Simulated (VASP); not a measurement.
# Be2Se (Fm-3m) in VASP: relaxation of cell and atoms with PBE

Aim: the relaxation of cell and atoms of Be2Se with PBE.

All numbers are computed with VASP 6.6.1; they aren't measurements. Logs are shortened: lines on timing, memory, paths and dates and some standing lists are left out, and cuts for length are marked.

### 1 The cell of the first run

It takes space group Fm-3m (No. 225, cubic). Conventional cell: a = 5.470 Å, b = 5.470 Å, c = 5.470 Å, α = 90.00°, β = 90.00°, γ = 90.00°. Within 3.1 Å of Be (site symmetry -43m) lie 4 Se at 2.37 Å and 6 Be at 2.73 to 2.74 Å. Within 3.1 Å of Se (site symmetry m-3m) lie 8 Be at 2.37 Å.

### 2 Relaxation of cell and atoms, PBE

The input, INCAR:

```
PREC = Accurate
ENCUT = 600
EDIFF = 1E-7
ISMEAR = 0
SIGMA = 0.2
LREAL = False
LASPH = True
NELM = 120
ALGO = Normal
ISIF = 3
LWAVE = False
LCHARG = False
GGA = PE
IBRION = 2
NSW = 36
EDIFFG = -0.08
GGA_COMPAT = False
NELMIN = 4
```

The input, KPOINTS:

```
regular mesh
0
Gamma
  6 6 6
```

The input, POSCAR:

```
Be2Se
1.0
    0.0000000000      2.7350000000      2.7350000000
    2.7350000000      0.0000000000      2.7350000000
    2.7350000000      2.7350000000      0.0000000000
Be Se
2 1
Direct
    0.2500000000      0.2500000000      0.2500000000
    0.7500000000      0.7500000000      0.7500000000
    0.0000000000      0.0000000000      0.0000000000
```

Potentials or basis: VASP PAW PBE potentials, release 64 (Be, Se).

Run with:

```console
$ cat potpaw_PBE.64/Be/POTCAR potpaw_PBE.64/Se/POTCAR > POTCAR
$ mpirun -np 1 vasp_std > vasp.out
```

OUTCAR:

```text
PREC = Accurate
   ENCUT = 600
   EDIFF = 1E-7
   ISMEAR = 0
   LREAL = False
   LASPH = True
   NELM = 120
   ISIF = 3
   GGA = PE
   IBRION = 2
   NSW = 36
   EDIFFG = -0.08
   NELMIN = 4

 ion  position               nearest neighbor table
   1  0.250  0.250  0.250-   3 2.37   3 2.37   3 2.37   3 2.37
   2  0.750  0.750  0.750-   3 2.37   3 2.37   3 2.37   3 2.37
   3  0.000  0.000  0.000-   2 2.37   2 2.37   2 2.37   1 2.37   2 2.37   1 2.37   1 2.37   1 2.37

  LATTYP: Found a face centered cubic cell.
 ALAT       =     5.4700000000

  Lattice vectors:

 A1 = (   0.0000000000,   2.7350000000,   2.7350000000)
 A2 = (   2.7350000000,   0.0000000000,   2.7350000000)
 A3 = (   2.7350000000,   2.7350000000,   0.0000000000)

Analysis of symmetry for initial positions (statically):
=====================================================================
 Subroutine PRICEL returns:
 Original cell was already a primitive cell.

 Routine SETGRP: Setting up the symmetry group for a
 face centered cubic supercell.

 Subroutine GETGRP returns: Found 48 space group operations
 (whereof 48 operations were pure point group operations)
 out of a pool of 48 trial point group operations.

The static configuration has the point symmetry O_h .

Analysis of symmetry for dynamics (positions and initial velocities):
=====================================================================
 Subroutine PRICEL returns:
 Original cell was already a primitive cell.

 Routine SETGRP: Setting up the symmetry group for a
 face centered cubic supercell.

 Subroutine GETGRP returns: Found 48 space group operations
 (whereof 48 operations were pure point group operations)
 out of a pool of 48 trial point group operations.

The dynamic configuration has the point symmetry O_h .

 Subroutine INISYM returns: Found 48 space group operations
 (whereof 48 operations are pure point group operations),
 and found     1 'primitive' translations

----------------------------------------------------------------------------------------

                                     Primitive cell

  volume of cell :      40.9168

  direct lattice vectors                    reciprocal lattice vectors
     0.000000000  2.735000000  2.735000000    -0.182815356  0.182815356  0.182815356
     2.735000000  0.000000000  2.735000000     0.182815356 -0.182815356  0.182815356
     2.735000000  2.735000000  0.000000000     0.182815356  0.182815356 -0.182815356

  length of vectors
     3.867874093  3.867874093  3.867874093     0.316645486  0.316645486  0.316645486

  position of ions in fractional coordinates (direct lattice)
     0.250000000  0.250000000  0.250000000
     0.750000000  0.750000000  0.750000000
     0.000000000  0.000000000  0.000000000

  ion indices of the primitive-cell ions
   primitive index   ion index
                 1           1
                 2           2
                 3           3

----------------------------------------------------------------------------------------

 KPOINTS: regular mesh

Automatic generation of k-mesh.
 Grid dimensions read from file:
 generate k-points for:    6    6    6

 Generating k-lattice:

  Cartesian coordinates                     Fractional coordinates (reciprocal lattice)
    -0.030469226  0.030469226  0.030469226     0.166666667  0.000000000  0.000000000
     0.030469226 -0.030469226  0.030469226     0.000000000  0.166666667  0.000000000
     0.030469226  0.030469226 -0.030469226     0.000000000  0.000000000  0.166666667

  Length of vectors
     0.052774248  0.052774248  0.052774248

  Shift w.r.t. Gamma in fractional coordinates (k-lattice)
     0.000000000  0.000000000  0.000000000

 Subroutine IBZKPT returns following result:
 ===========================================

 Found     16 irreducible k-points:

 Following reciprocal coordinates:
            Coordinates               Weight
  0.000000  0.000000  0.000000      1.000000
  0.166667  0.000000  0.000000      8.000000
  0.333333  0.000000  0.000000      8.000000
  0.500000  0.000000  0.000000      4.000000
  0.166667  0.166667  0.000000      6.000000
  0.333333  0.166667  0.000000     24.000000
[... 8 lines left out ...]
 -0.333333  0.333333  0.166667     24.000000
 -0.333333  0.500000  0.166667     12.000000
   k-points           NKPTS =     16   k-points in BZ     NKDIM =     16   number of bands    NBANDS=      9
   number of dos      NEDOS =    301   number of ions     NIONS =      3
   total plane-waves  NPLWV =  32768
   dimension x,y,z NGX =    32 NGY =   32 NGZ =   32
   dimension x,y,z NGXF=    64 NGYF=   64 NGZF=   64
   ions per type =               2   1
   NGX,Y,Z   is equivalent  to a cutoff of  13.75, 13.75, 13.75 a.u.
   NGXF,Y,Z  is equivalent  to a cutoff of  27.51, 27.51, 27.51 a.u.
 SYSTEM =  unknown system
   PREC   = accura    normal or accurate (medium, high low for compatibility)
   ISTART =      0    job   : 0-new  1-cont  2-samecut
   ICHARG =      2    charge: 1-file 2-atom 10-const
   ISPIN  =      1    spin polarized calculation?
   LNONCOLLINEAR =      F non collinear calculations
   LSORBIT =      F    spin-orbit coupling
   LASPH  =      T    aspherical Exc in radial PAW
   ENCUT  =  600.0 eV  44.10 Ry    6.64 a.u.   7.73  7.73  7.73*2*pi/ulx,y,z
   NELM   =    120;   NELMIN=  4; NELMDL= -5     # of ELM steps
   EDIFF  = 0.1E-06   stopping-criterion for ELM
   LREAL  =      F    real-space projection
   EDIFFG = -.8E-01   stopping-criterion for IOM
   NSW    =     36    number of steps for IOM
   IBRION =      2    ionic relax: 0-MD 1-quasi-New 2-CG
   NFREE  =      1    steps in history (QN), initial steepest desc. (CG)
   ISIF   =      3    stress and relaxation
   ISYM   =      2    0-nonsym 1-usesym 2-fastsym
   POTIM  = 0.5000    time-step for ionic-motion
   TEBEG  =    0.0;   TEEND  =   0.0 temperature during run
   PSTRESS=    0.0 pullay stress
   NELECT =      10.0000    total number of electrons
   NUPDOWN=      -1.0000    fix difference up-down
   EMIN   =  10.00;   EMAX   =-10.00  energy-range for DOS
   EFERMI =   0.00;   METHOD = LEGACY
   ISMEAR =     0;   SIGMA  =   0.20  broadening in eV -4-tet -1-fermi 0-gaus
   EFERMI_NEDOS =   21; number of points for ismear=-14 and -15
   IALGO  =     38    algorithm
   IMIX   =      4    mixing-type and parameters
     AMIX     =   0.40;   BMIX     =  1.00
     AMIX_MAG =   1.60;   BMIX_MAG =  1.00
  volume/ion in A,a.u.               =      13.64        92.04
  Fermi-wavevector in a.u.,A,eV,Ry     =   1.023546  1.934222 14.254104  1.047647
  Thomas-Fermi vector in A             =   2.157286
   LORBIT       =      0    0 simple, 1 ext, 2 COOP (PROOUT), +10 PAW based schemes
   GGA     = PE    functional components
   LHFCALC =     F    Hartree Fock is set to
   AEXX    =    0.0000 exact exchange contribution
   IVDW    =     0    specifies the selected vdW correction
   LEPSILON=     F    determine dielectric tensor
   LRPA    =     F    only Hartree local field effects (RPA)
 conjugate gradient relaxation of ions
 non-spin polarized calculation
 Gauss-broadening in eV      SIGMA  =   0.20
  energy-cutoff  :      600.00
  volume of cell :       40.92
 maximum number of plane-waves:      1380
   NGX = 15   NGY = 15   NGZ = 15

--------------------------------------- Ionic step        1  -------------------------------------------

 number of electron      10.0000000 magnetization

 Free energy of the ion-electron system (eV)
  ---------------------------------------------------
  ext. energy  EPLUGINS =         0.00000000
  ---------------------------------------------------
  free energy    TOTEN  =        -8.63122753 eV

  energy without entropy =       -8.60027841  energy(sigma->0) =       -8.61575297

 E-fermi :   6.8820     XC(G=0): -10.0221

 val. band max:        6.8752053684   @ k =   0.1667   0.1667   0.0000
 cond. band min:       6.8844917320   @ k =   0.1667   0.0000   0.0000
 fundamental gap:      0.0092863636
 Fermi energy:         6.8820039506

 k-point     1 :       0.0000    0.0000    0.0000
  band No.  band energies     occupation
      1     -10.1728      2.00000
      2       2.6956      2.00000
      3       2.6956      2.00000
      4       2.6956      2.00000
      5       5.4335      2.00000
      6       6.3142      1.99994
      7       6.3142      1.99994
      8       6.3142      1.99994
      9      11.9117      0.00000

 k-point     2 :       0.1667    0.0000    0.0000
  band No.  band energies     occupation
      1      -9.9615      2.00000
      2       0.6761      2.00000
      3       2.3251      2.00000
      4       2.3251      2.00000
      5       5.7918      2.00000
      6       6.8845      0.98596
      7       6.8845      0.98596
      8       8.0023      0.00000
      9      11.4334      0.00000

 k-point     3 :       0.3333    0.0000    0.0000
  band No.  band energies     occupation
      1      -9.4583      2.00000
      2      -1.6079      2.00000
      3       1.8074      2.00000
      4       1.8074      2.00000
      5       5.6444      2.00000
      6       7.2573      0.00796
      7       7.2573      0.00796
      8      10.5203      0.00000
      9      11.9798      0.00000
[... 206 lines left out ...]
 VOLUME and BASIS-vectors are now :
 -----------------------------------------------------------------------------
  energy-cutoff  :      600.00
  volume of cell :       44.63
      direct lattice vectors                 reciprocal lattice vectors
     0.000000000  2.815353108  2.815353108    -0.177597616  0.177597616  0.177597616
     2.815353108  0.000000000  2.815353108     0.177597616 -0.177597616  0.177597616
     2.815353108  2.815353108 -0.000000000     0.177597616  0.177597616 -0.177597616

 POSITION                                       TOTAL-FORCE (eV/Angst)
 -----------------------------------------------------------------------------------
      1.40768      1.40768      1.40768        -0.000000     -0.000000     -0.000000
      4.22303      4.22303      4.22303         0.000000      0.000000      0.000000
      2.81535      5.63071      2.81535        -0.000000     -0.000000      0.000000
 -----------------------------------------------------------------------------------
    total drift:                               -0.000000     -0.000000      0.000000

  FREE ENERGIE OF THE ION-ELECTRON SYSTEM (eV)
  ---------------------------------------------------
  free  energy   TOTEN  =        -8.7310917282 eV

  energy  without entropy=       -8.6992902973  energy(sigma->0) =       -8.71519101

--------------------------------------- Ionic step        3  -------------------------------------------

 number of electron       9.9999999 magnetization

 Free energy of the ion-electron system (eV)
  ---------------------------------------------------
  ext. energy  EPLUGINS =         0.00000000
  ---------------------------------------------------
  free energy    TOTEN  =        -8.73844303 eV

  energy without entropy =       -8.70422322  energy(sigma->0) =       -8.72133313

 E-fermi :   5.7425     XC(G=0):  -9.5742

 val. band max:        5.6196437964   @ k =   0.5000   0.3333   0.0000
 cond. band min:       5.7589219659   @ k =  -0.3333   0.5000   0.1667
 fundamental gap:      0.1392781695
 Fermi energy:         5.7425224334

 k-point     1 :       0.0000    0.0000    0.0000
  band No.  band energies     occupation
      1     -10.5139      2.00000
      2       1.7855      2.00000
      3       1.7855      2.00000
      4       1.7855      2.00000
      5       3.7286      2.00000
      6       5.4416      1.96668
      7       5.4416      1.96668
      8       5.4416      1.96668
      9       9.8925      0.00000

 k-point     2 :       0.1667    0.0000    0.0000
  band No.  band energies     occupation
      1     -10.3406      2.00000
      2      -0.0619      2.00000
      3       1.4798      2.00000
      4       1.4798      2.00000
      5       4.3967      2.00000
      6       5.9380      0.16685
      7       5.9380      0.16685
      8       6.5809      0.00000
      9      10.2139      0.00000

 k-point     3 :       0.3333    0.0000    0.0000
  band No.  band energies     occupation
      1      -9.9391      2.00000
      2      -2.0606      2.00000
      3       1.0353      2.00000
      4       1.0353      2.00000
      5       4.2641      2.00000
      6       6.3155      0.00005
      7       6.3155      0.00005
      8       8.9414      0.00000
      9      10.2858      0.00000
[... 167 lines left out ...]
 VOLUME and BASIS-vectors are now :
 -----------------------------------------------------------------------------
  energy-cutoff  :      600.00
  volume of cell :       46.17
      direct lattice vectors                 reciprocal lattice vectors
     0.000000000  2.847358558  2.847358558    -0.175601348  0.175601348  0.175601348
     2.847358558  0.000000000  2.847358558     0.175601348 -0.175601348  0.175601348
     2.847358558  2.847358558 -0.000000000     0.175601348  0.175601348 -0.175601348

 POSITION                                       TOTAL-FORCE (eV/Angst)
 -----------------------------------------------------------------------------------
      1.42368      1.42368      1.42368        -0.000000     -0.000000     -0.000000
      4.27104      4.27104      4.27104         0.000000      0.000000      0.000000
      0.00000      0.00000      0.00000         0.000000     -0.000000     -0.000000
 -----------------------------------------------------------------------------------
    total drift:                                0.000000     -0.000000      0.000000

  FREE ENERGIE OF THE ION-ELECTRON SYSTEM (eV)
  ---------------------------------------------------
  free  energy   TOTEN  =        -8.7384430332 eV

  energy  without entropy=       -8.7042232205  energy(sigma->0) =       -8.72133313

 reached required accuracy - stopping structural energy minimisation
```

It took 16 s on 1 thread of Intel Xeon 8481C, shared host; peak memory 0.19 GiB.

Results:

* Free energy: -8.7384 eV
* Relaxed volume: 15.39 Å³/atom
* Relaxed cell: a = 4.027 Å, b = 4.027 Å, c = 4.027 Å, α = 60.00°, β = 60.00°, γ = 60.00°
* Space group after relaxing (to 0.1 Å): Fm-3m (No. 225)
* Energy gained by relaxing: 35.7 meV/atom
* Ionic steps: 3
* Pressure after relaxing: -0.1 GPa
* Band gap on the k mesh: zero (bands 5 and 6 overlap by 1.63 eV)

Step by step:
| step | energy change (eV) | largest force (eV/Å) | pressure (GPa) | volume (Å³) |
| --- | --- | --- | --- | --- |
| 1 | 0.0000 | 0.0000 | 7.15 | 40.92 |
| 2 | -0.0999 | 0.0000 | 1.71 | 44.63 |
| 3 | -0.1072 | 0.0000 | -0.13 | 46.17 |

Final structure:
```
Be Se
1.0
     0.00000    2.84736    2.84736
     2.84736    0.00000    2.84736
     2.84736    2.84736    0.00000
Be Se
2 1
Direct
  0.25000 0.25000 0.25000
  0.75000 0.75000 0.75000
  0.00000 0.00000 0.00000
```

Levels at points of the mesh, in eV from the Fermi level:
| k point | band 3 | band 4 | band 5 | band 6 | band 7 | band 8 |
| --- | --- | --- | --- | --- | --- | --- |
| (0.00, 0.00, 0.00) | -3.96 | -3.96 | -2.01 | -0.30 | -0.30 | -0.30 |
| (0.50, 0.00, 0.00) | -4.88 | -4.88 | -1.58 | 0.50 | 0.50 | 4.08 |
| (0.50, 0.50, 0.00) | -6.22 | -6.22 | -1.73 | -1.41 | 5.84 | 5.84 |

The gap in the log of VASP goes by the Fermi energy; the results here count the filled bands.